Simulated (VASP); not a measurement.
The system is CrB.

```xyz
2
Lattice="0.0000 2.0797 2.0797 2.0797 0.0000 2.0797 2.0797 2.0797 0.0000" Properties=species:S:1:pos:R:3 pbc="T T T"
Cr    2.0797    2.0797    2.0797
B     0.0000    0.0000    0.0000
```

Base run:

```yaml
Program: VASP 6.6.1
Functional: PBE
Potentials_or_basis: VASP PAW PBE potentials, release 64 (Cr_pv, B)
Cutoff: 500 eV
k_mesh: 9 × 9 × 9
Occupations: fermi-dirac, width 0.05 eV
Spin: collinear spin, ferromagnetic start
Starting_moments: "[6.0, 0.0] μB"
Fixed_moment: 6 μB
```

Its results: pressure 139.1 GPa; site moments Cr +4.24; B +0.99 μB.

Q: The run is repeated on the same cell with these changes: fixed moment from 6 μB to 2.2 μB; moments at the start from [6.0, 0.0] to [2.2, 0.0]. What comes out?

A: Pressure 25.3 GPa; site moments Cr +2.08; B +0.01 μB.

Caveats: the cell stands under pressure; the total moment is fixed, so each spin has its own Fermi level and the state may be an excited one; a cell with one magnetic atom can't hold antiferromagnetic order, which such compounds often take.

Time and hardware: of two timed runs behind this (PBE single point; inputs of 2 atoms), the shorter took 25 s of wall time and the longer 46 s, on one MPI rank of Intel Xeon 8481C. Launch command: `mpirun -np 1 vasp_std > vasp.out`. The hosts were shared with other jobs, which can slow a run.
